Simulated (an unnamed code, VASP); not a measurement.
# One calculation of InAs2, two programs

```
CELL_PARAMETERS angstrom
0.00000 3.34855 3.34855
3.34855 0.00000 3.34855
3.34855 3.34855 0.00000
ATOMIC_POSITIONS crystal
In 0.00000 0.00000 0.00000
As 0.25000 0.25000 0.25000
As 0.75000 0.75000 0.75000
```

Alike in both runs: functional PBE; k mesh 12 × 12 × 12; occupations gaussian, width 0.1 eV; no spin polarisation.

The unnamed code relaxed the structure, and its values are those at the end. VASP's run is a single point on that final structure, the one shown.

```csv
,VASP,unnamed code
version,VASP 6.6.1,unnamed code
potentials or method,"VASP PAW PBE potentials, release 64 (In_d, As)","scalar-relativistic, plane waves, PAW"
plane-wave cutoff (eV),520,420
valence electrons in the cell,23,43
```

```tsv
	VASP	unnamed code	unnamed code less VASP
gap on the k mesh at the Fermi level (eV)	none	none	-
pressure (GPa)	0.0	0.0	-0.04
```

A gap of «none» marks a metal or a gap that the smearing closes. VASP's potentials hold 23 valence electrons a cell and the unnamed code's 43, so a difference there can come from the potentials and not from the codes.

Time and hardware:

|  | unnamed code | VASP |
| --- | --- | --- |
| wall time | 45 s | not given |
| run on | 1 thread | 1 core |
| processor | Intel Xeon Platinum 8259CL (Skylake/Cascade Lake) | Intel Xeon 6975P-C (Granite Rapids) |
| launch command | `dft run input.yaml --threads 1 --pin off --max-ram 2560MiB --backend cpu --events-out ev --progress --plain --runs-dir out` | `mpirun -np 1 vasp_std > vasp.out` |

Each time is that of a single run on a host shared with other jobs, which can slow it. The unnamed code's time covers its whole relaxation, of 4 steps. The unnamed code was a development build. These times show the scale of the cost.
